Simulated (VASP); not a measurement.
# Zn (P6_3/mmc) in VASP: further runs

The runs below take Zn through single point, relaxation of cell and atoms, with PBEsol.

Program: VASP 6.6.1. These are calculated values, not measurements. Logs are shortened: lines on timing, memory, paths and dates and some standing lists are left out, and cuts for length are marked.

**1. The cell of the first run**

It takes space group P6_3/mmc (No. 194, hexagonal). Conventional cell: a = 2.624 Å, b = 2.624 Å, c = 4.608 Å, α = 90.00°, β = 90.00°, γ = 120.00°. Within 3.5 Å of Zn (site symmetry -6m2) lie 12 Zn at 2.62 to 2.76 Å.

**2. Single point, PBEsol**

INCAR reads:

```
SYSTEM = Zn
ALGO = Normal ; EDIFF = 1E-6
ENCUT = 520 ; GGA = PS
ISIF = 2 ; ISMEAR = 1
LASPH = .TRUE. ; LCHARG = .TRUE.
LELF = .TRUE. ; LREAL = .FALSE.
LVHAR = .TRUE. ; LWAVE = .FALSE.
NBANDS = 19 ; NELM = 80
PREC = Accurate ; SIGMA = 0.1
```

KPOINTS reads:

```
k-points
0
G
  14 14 7
  0 0 0
```

POSCAR reads:

```
Zn
1.0
    2.6236937559      0.0000000000      0.0000000000
   -1.3118468780      2.2721854444      0.0000000000
    0.0000000000      0.0000000000      4.6080159295
Zn
2
Direct
    0.3333333333      0.6666666667      0.2500000000
    0.6666666667      0.3333333333      0.7500000000
```

Potentials or basis: VASP PAW PBE potentials, release 64 (Zn).

Launch:

```console
$ cat potpaw_PBE.64/Zn/POTCAR > POTCAR
$ mpirun -np 1 vasp_std > vasp.out
```

OUTCAR:

```text
SYSTEM = Zn
   EDIFF = 1E-6
   ENCUT = 520
   GGA = PS
   ISIF = 2
   ISMEAR = 1
   LASPH = .TRUE.
   LREAL = .FALSE.
   NELM = 80
   PREC = Accurate

 ion  position               nearest neighbor table
   1  0.333  0.667  0.250-   2 2.76   2 2.76   2 2.76   2 2.76   2 2.76   2 2.76
   2  0.667  0.333  0.750-   1 2.76   1 2.76   1 2.76   1 2.76   1 2.76   1 2.76

  LATTYP: Found a hexagonal cell.
 ALAT       =     2.6236937559
 C/A-ratio  =     1.7563086085

  Lattice vectors:

 A1 = (   2.6236937559,   0.0000000000,   0.0000000000)
 A2 = (  -1.3118468780,   2.2721854444,   0.0000000000)
 A3 = (   0.0000000000,   0.0000000000,   4.6080159295)

Analysis of symmetry for initial positions (statically):
=====================================================================
 Subroutine PRICEL returns:
 Original cell was already a primitive cell.

 Routine SETGRP: Setting up the symmetry group for a
 hexagonal supercell.

 Subroutine GETGRP returns: Found 24 space group operations
 (whereof 12 operations were pure point group operations)
 out of a pool of 24 trial point group operations.

The static configuration has the point symmetry D_3d.
 The point group associated with its full space group is D_6h.

Analysis of symmetry for dynamics (positions and initial velocities):
=====================================================================
 Subroutine PRICEL returns:
 Original cell was already a primitive cell.

 Routine SETGRP: Setting up the symmetry group for a
 hexagonal supercell.

 Subroutine GETGRP returns: Found 24 space group operations
 (whereof 12 operations were pure point group operations)
 out of a pool of 24 trial point group operations.

The dynamic configuration has the point symmetry D_3d.
 The point group associated with its full space group is D_6h.

 Subroutine INISYM returns: Found 24 space group operations
 (whereof 12 operations are pure point group operations),
 and found     1 'primitive' translations

----------------------------------------------------------------------------------------

                                     Primitive cell

  volume of cell :      27.4708

  direct lattice vectors                    reciprocal lattice vectors
     2.623693756  0.000000000  0.000000000     0.381142044  0.220052461  0.000000000
    -1.311846878  2.272185444  0.000000000     0.000000000  0.440104923  0.000000000
     0.000000000  0.000000000  4.608015929     0.000000000  0.000000000  0.217013139

  length of vectors
     2.623693756  2.623693756  4.608015929     0.440104923  0.440104923  0.217013139

  position of ions in fractional coordinates (direct lattice)
     0.333333333  0.666666667  0.250000000
     0.666666667  0.333333333  0.750000000

  ion indices of the primitive-cell ions
   primitive index   ion index
                 1           1
                 2           2

----------------------------------------------------------------------------------------

 KPOINTS: k-points

Automatic generation of k-mesh.
 Grid dimensions read from file:
 generate k-points for:   14   14    7

 Generating k-lattice:

  Cartesian coordinates                     Fractional coordinates (reciprocal lattice)
     0.027224432  0.015718033  0.000000000     0.071428571  0.000000000  0.000000000
     0.000000000  0.031436066  0.000000000     0.000000000  0.071428571  0.000000000
     0.000000000  0.000000000  0.031001877     0.000000000  0.000000000  0.142857143

  Length of vectors
     0.031436066  0.031436066  0.031001877

  Shift w.r.t. Gamma in fractional coordinates (k-lattice)
     0.000000000  0.000000000  0.000000000

 Subroutine IBZKPT returns following result:
 ===========================================

 Found     96 irreducible k-points:

 Following reciprocal coordinates:
            Coordinates               Weight
  0.000000  0.000000  0.000000      1.000000
  0.071429 -0.000000  0.000000      6.000000
  0.142857 -0.000000  0.000000      6.000000
  0.214286  0.000000  0.000000      6.000000
  0.285714 -0.000000  0.000000      6.000000
  0.357143  0.000000  0.000000      6.000000
[... 16 lines left out ...]
  0.285714  0.285714  0.000000      6.000000
  0.357143  0.285714  0.000000      6.000000
 [... further k-points ...]
   k-points           NKPTS =     96   k-points in BZ     NKDIM =     96   number of bands    NBANDS=     19
   number of dos      NEDOS =    301   number of ions     NIONS =      2
   total plane-waves  NPLWV =  14400
   dimension x,y,z NGX =    20 NGY =   20 NGZ =   36
   dimension x,y,z NGXF=    40 NGYF=   40 NGZF=   72
   ions per type =               2
   NGX,Y,Z   is equivalent  to a cutoff of  12.67, 12.67, 12.99 a.u.
   NGXF,Y,Z  is equivalent  to a cutoff of  25.35, 25.35, 25.98 a.u.
 SYSTEM =  Zn
   PREC   = accura    normal or accurate (medium, high low for compatibility)
   ISTART =      0    job   : 0-new  1-cont  2-samecut
   ICHARG =      2    charge: 1-file 2-atom 10-const
   ISPIN  =      1    spin polarized calculation?
   LNONCOLLINEAR =      F non collinear calculations
   LSORBIT =      F    spin-orbit coupling
   LASPH  =      T    aspherical Exc in radial PAW
   ENCUT  =  520.0 eV  38.22 Ry    6.18 a.u.   4.88  4.88  8.57*2*pi/ulx,y,z
   NELM   =     80;   NELMIN=  2; NELMDL= -5     # of ELM steps
   EDIFF  = 0.1E-05   stopping-criterion for ELM
   LREAL  =      F    real-space projection
   EDIFFG = 0.1E-04   stopping-criterion for IOM
   NSW    =      0    number of steps for IOM
   IBRION =     -1    ionic relax: 0-MD 1-quasi-New 2-CG
   NFREE  =      0    steps in history (QN), initial steepest desc. (CG)
   ISIF   =      2    stress and relaxation
   ISYM   =      2    0-nonsym 1-usesym 2-fastsym
   POTIM  = 0.5000    time-step for ionic-motion
   TEBEG  =    0.0;   TEEND  =   0.0 temperature during run
   PSTRESS=    0.0 pullay stress
   NELECT =      24.0000    total number of electrons
   NUPDOWN=      -1.0000    fix difference up-down
   EMIN   =  10.00;   EMAX   =-10.00  energy-range for DOS
   EFERMI =   0.00;   METHOD = LEGACY
   ISMEAR =     1;   SIGMA  =   0.10  broadening in eV -4-tet -1-fermi 0-gaus
   EFERMI_NEDOS =   21; number of points for ismear=-14 and -15
   IALGO  =     38    algorithm
   IMIX   =      4    mixing-type and parameters
     AMIX     =   0.40;   BMIX     =  1.00
     AMIX_MAG =   1.60;   BMIX_MAG =  1.00
  volume/ion in A,a.u.               =      13.74        92.69
  Fermi-wavevector in a.u.,A,eV,Ry     =   1.565026  2.957471 33.324845  2.449307
  Thomas-Fermi vector in A             =   2.667563
   LORBIT       =      0    0 simple, 1 ext, 2 COOP (PROOUT), +10 PAW based schemes
   GGA     = PS    functional components
   LHFCALC =     F    Hartree Fock is set to
   AEXX    =    0.0000 exact exchange contribution
   IVDW    =     0    specifies the selected vdW correction
   LEPSILON=     F    determine dielectric tensor
   LRPA    =     F    only Hartree local field effects (RPA)
 non-spin polarized calculation
 Methfessel and Paxton  Order N= 1 SIGMA  =   0.10
  energy-cutoff  :      520.00
  volume of cell :       27.47
 maximum number of plane-waves:       761
 NGX is ok and might be reduce to    20

 number of electron      23.9999998 magnetization

 Free energy of the ion-electron system (eV)
  ---------------------------------------------------
  ext. energy  EPLUGINS =         0.00000000
  ---------------------------------------------------
  free energy    TOTEN  =        -3.16570652 eV

  energy without entropy =       -3.16561565  energy(sigma->0) =       -3.16567623

 E-fermi :   3.7565     XC(G=0): -12.2560

 val. band max:        3.7056039806   @ k =   0.3571   0.2857   0.4286
 cond. band min:       3.7715913846   @ k =   0.3571   0.2857   0.4286
 fundamental gap:      0.0659874040
 Fermi energy:         3.7564680612

 k-point     1 :       0.0000    0.0000    0.0000
  band No.  band energies     occupation
      1      -7.5523      2.00000
      2      -5.2680      2.00000
      3      -4.3960      2.00000
      4      -4.2093      2.00000
      5      -4.2093      2.00000
      6      -4.1296      2.00000
[... 11 lines left out ...]
     18      23.0528      0.00000
     19      23.0528      0.00000

 k-point     2 :       0.0714   -0.0000    0.0000
  band No.  band energies     occupation
      1      -7.3970      2.00000
      2      -5.2015      2.00000
      3      -4.3893      2.00000
      4      -4.2165      2.00000
      5      -4.1700      2.00000
      6      -4.1461      2.00000
[... 11 lines left out ...]
     18      23.8916      0.00000
     19      24.4483      0.00000

 k-point     3 :       0.1429   -0.0000    0.0000
  band No.  band energies     occupation
      1      -6.9411      2.00000
      2      -5.0321      2.00000
      3      -4.3971      2.00000
      4      -4.2297      2.00000
      5      -4.1463      2.00000
      6      -4.0585      2.00000
[... 11 lines left out ...]
     18      21.8490      0.00000
     19      22.5856      0.00000

 k-point     4 :       0.2143    0.0000    0.0000
  band No.  band energies     occupation
      1      -6.2321      2.00000
      2      -4.8721      2.00000
      3      -4.3890      2.00000
      4      -4.2736      2.00000
      5      -4.2723      2.00000
      6      -4.0086      2.00000
[... 11 lines left out ...]
     18      19.7218      0.00000
     19      22.1494      0.00000

 k-point     5 :       0.2857   -0.0000    0.0000
  band No.  band energies     occupation
      1      -5.4628      2.00000
      2      -4.8642      2.00000
      3      -4.5160      2.00000
      4      -4.2601      2.00000
      5      -4.2232      2.00000
      6      -4.0273      2.00000
[... 11 lines left out ...]
     18      19.0250      0.00000
     19      22.0305      0.00000
[... 334 lines left out ...]
      2      -4.6949      2.00000
      3      -4.6186      2.00000
      4      -4.2686      2.00000
      5      -4.2532      2.00000
      6      -4.0916      2.00000
[... 11 lines left out ...]
     18      14.4854      0.00000
     19      15.4320      0.00000

 k-point    22 :       0.3571    0.2143    0.0000
  band No.  band energies     occupation
      1      -4.7511      2.00000
      2      -4.7307      2.00000
      3      -4.6290      2.00000
      4      -4.2469      2.00000
      5      -4.1737      2.00000
      6      -4.1359      2.00000
[... 11 lines left out ...]
     18      14.1584      0.00000
     19      15.0938      0.00000

 k-point    23 :       0.2857    0.2857    0.0000
  band No.  band energies     occupation
      1      -4.7260      2.00000
      2      -4.6030      2.00000
      3      -4.5363      2.00000
      4      -4.2874      2.00000
      5      -4.2773      2.00000
      6      -4.1670      2.00000
[... 11 lines left out ...]
     18      12.2455      0.00000
     19      13.7413      0.00000

 k-point    24 :       0.3571    0.2857    0.0000
  band No.  band energies     occupation
      1      -4.7263      2.00000
      2      -4.5628      2.00000
      3      -4.5220      2.00000
      4      -4.3024      2.00000
      5      -4.2545      2.00000
      6      -4.2218      2.00000
[... 11 lines left out ...]
     18      11.8890      0.00000
     19      13.2892      0.00000

 [... further k-points ...]
[... 5 lines left out ...]
  --------------------------------------------------------------------------------------
  -------------------------------------------------------------------------------------
  Total        0.4455478      0.4455478      0.4117067     -0.0000000      0.0000000      0.0000000
  in kB       25.9856743     25.9856743     24.0119605     -0.0000000      0.0000000      0.0000000
  external PRESSURE =      25.3277697 kB  Pullay stress =       0.0000000 kB

 VOLUME and BASIS-vectors are now :
 -----------------------------------------------------------------------------
  energy-cutoff  :      520.00
  volume of cell :       27.47
      direct lattice vectors                 reciprocal lattice vectors
     2.623693756  0.000000000  0.000000000     0.381142044  0.220052461  0.000000000
    -1.311846878  2.272185444  0.000000000     0.000000000  0.440104923  0.000000000
     0.000000000  0.000000000  4.608015929     0.000000000  0.000000000  0.217013139

 POSITION                                       TOTAL-FORCE (eV/Angst)
 -----------------------------------------------------------------------------------
     -0.00000      1.51479      1.15200        -0.000000      0.000000      0.000000
      1.31185      0.75740      3.45601         0.000000     -0.000000      0.000000
 -----------------------------------------------------------------------------------
    total drift:                                0.000000     -0.000000      0.000000

  FREE ENERGIE OF THE ION-ELECTRON SYSTEM (eV)
  ---------------------------------------------------
  free  energy   TOTEN  =        -3.1657065245 eV

  energy  without entropy=       -3.1656156512  energy(sigma->0) =       -3.16567623
```

Wall time 42 s (1 thread of Intel Xeon Platinum 8259CL at 2.50GHz (Skylake/Cascade Lake), shared host); peak memory 0.16 GiB.

Results:

```
Free energy            : -3.1657 eV
Pressure               : 2.5 GPa
Band gap on the k mesh : zero (bands 12 and 13 overlap by 3.65 eV)
```

Caveat: the PAW data sets were made with another functional, which shifts forces and pressure a little.

**3. Single point, PBEsol**

This run uses another cell than the first one, of 14.01 Å³/atom.

INCAR reads:

```
SYSTEM = Zn
PREC = Accurate
ENCUT = 520
EDIFF = 1E-7
ISMEAR = 1
SIGMA = 0.1
LREAL = .FALSE.
LASPH = .TRUE.
NELM = 80
ALGO = Normal
ISIF = 2
LWAVE = .FALSE.
LCHARG = .FALSE.
GGA = PS
NBANDS = 19
```

KPOINTS reads:

```
Automatic mesh
0
G
  14 14 7
  0 0 0
```

POSCAR reads:

```
Zn
1.0
    2.6407508536      0.0000000000      0.0000000000
   -1.3203754268      2.2869573243      0.0000000000
    0.0000000000      0.0000000000      4.6406249054
Zn
2
Direct
    0.3333333333      0.6666666667      0.2500000000
    0.6666666667      0.3333333333      0.7500000000
```

Potentials or basis: VASP PAW PBE potentials, release 64 (Zn).

Launch:

```console
$ cat potpaw_PBE.64/Zn/POTCAR > POTCAR
$ mpirun -np 1 vasp_std > vasp.out
```

It took 44 s on 1 thread of Intel Xeon Platinum 8259CL at 2.50GHz (Skylake/Cascade Lake), shared host; peak memory 0.16 GiB.

Results (log left out):

| Item | Value |
| --- | --- |
| Free energy | -3.1708 eV |
| Pressure | 0.5 GPa |
| Band gap on the k mesh | zero (bands 12 and 13 overlap by 3.68 eV) |

Levels at points of the mesh, in eV from the Fermi level:
```csv
k point,band 8,band 9,band 10,band 11,band 12,band 13,band 14,band 15,band 16,band 17
"(0.00, 0.00, 0.00)",-7.56,-7.56,-7.25,-7.25,-3.86,-2.36,16.32,17.25,17.25,18.75
"(0.50, 0.00, 0.00)",-7.23,-7.11,-7.08,-3.38,-2.57,3.14,3.56,4.86,5.94,9.74
```

Caveat: the PAW data sets were made with another functional, which shifts forces and pressure a little.

**4. Relaxation of cell and atoms, PBEsol**

This run uses another cell than the first one, of 15.33 Å³/atom.

INCAR reads:

```
  PREC = Accurate
  ENCUT = 600
  EDIFF = 1E-6
  ISMEAR = 1
  SIGMA = 0.1
  LREAL = F
  LASPH = T
  NELM = 80
  ALGO = Normal
  ISIF = 3
  LWAVE = F
  LCHARG = F
  GGA = PS
  IBRION = 2
  NSW = 80
  EDIFFG = -0.01
```

KPOINTS reads:

```
Automatic mesh
0
Gamma
  14 14 7
```

POSCAR reads:

```
Zn
1.0
    2.6700000000      0.0000000000      0.0000000000
   -1.3350000000      2.3122880000      0.0000000000
    0.0000000000      0.0000000000      4.9660000000
Zn
2
Direct
    0.3333333333      0.6666666667      0.2500000000
    0.6666666667      0.3333333333      0.7500000000
```

Launch:

```console
$ cat potpaw_PBE.64/Zn/POTCAR > POTCAR
$ mpirun -np 1 vasp_std > vasp.out
```

Wall time 5.3 min (1 thread of Intel Xeon Platinum 8259CL at 2.50GHz (Skylake/Cascade Lake), shared host); peak memory 0.2 GiB.

The run converged. Its results:

```
Free energy                           : -3.1717 eV
Relaxed volume                        : 14.07 Å³/atom
Relaxed cell                          : a = 2.644 Å, b = 2.644 Å, c = 4.648 Å, α = 90.00°, β = 90.00°, γ = 120.00°
Space group after relaxing (to 0.1 Å) : P6_3/mmc (No. 194)
Energy gained by relaxing             : 25.2 meV/atom
Ionic steps                           : 12
Pressure after relaxing               : 0.1 GPa
Band gap on the k mesh                : zero (bands 12 and 13 overlap by 3.69 eV)
```

The path:
```tsv
step	energy change (eV)	largest force (eV/Å)	pressure (GPa)	volume (Å³)
1	0.0000	0.0000	-5.54	30.66
2	-0.0426	0.0000	0.42	28.37
3	-0.0426	0.0000	0.07	28.45
4	-0.0471	0.0000	0.17	28.31
5	-0.0479	0.0000	0.23	28.24
6	-0.0492	0.0000	0.34	28.11
7	-0.0471	0.0000	0.78	27.83
8	-0.0499	0.0000	0.42	28.04
9	-0.0497	0.0000	0.66	27.94
10	-0.0502	0.0000	0.61	28.00
11	-0.0501	0.0000	-0.50	28.30
12	-0.0504	0.0000	0.07	28.13
```

Final structure:
```cif
data_structure
_symmetry_space_group_name_H-M 'P 1'
_symmetry_Int_Tables_number 1
_cell_length_a 2.6437
_cell_length_b 2.6437
_cell_length_c 4.6483
_cell_angle_alpha 90.000
_cell_angle_beta 90.000
_cell_angle_gamma 120.000
_cell_volume 28.13
loop_
_atom_site_label
_atom_site_type_symbol
_atom_site_fract_x
_atom_site_fract_y
_atom_site_fract_z
_atom_site_occupancy
Zn1 Zn 0.33333 0.66667 0.25000 1
Zn2 Zn 0.66667 0.33333 0.75000 1
```

Levels at points of the mesh, in eV from the Fermi level:
```csv
k point,band 10,band 11,band 12,band 13,band 14,band 15
"(0.00, 0.00, 0.00)",-7.25,-7.25,-3.85,-2.38,16.25,17.20
"(0.50, 0.00, 0.00)",-7.08,-3.37,-2.57,3.12,3.55,4.82
```

Caveat: the PAW data sets were made with another functional, which shifts forces and pressure a little.

**5. Overview**

```tsv
task	cell	cutoff (eV)	gap on the mesh (eV)	pressure (GPa)
single point	a = 2.624, b = 2.624, c = 4.608 Å, angles 90.0, 90.0, 120.0°, 2 atoms	520	none	2.5
single point	a = 2.641, b = 2.641, c = 4.641 Å, angles 90.0, 90.0, 120.0°, 2 atoms	520	none	0.5
relaxation of cell and atoms	relaxed from a = 2.670, b = 2.670, c = 4.966 Å, angles 90.0, 90.0, 120.0°, 2 atoms	600	none	0.1
```

Alike in all rows: level PBEsol; potentials or basis VASP PAW PBE potentials, release 64 (Zn); no spin polarisation; k mesh 14 × 14 × 7; smearing methfessel-paxton 0.1 eV.

Caveats: the PAW data sets were made with another functional, which shifts forces and pressure a little.

Absolute energies hang on the potentials; compare differences alone.

The gap in the log of VASP goes by the Fermi energy; the results here count the filled bands.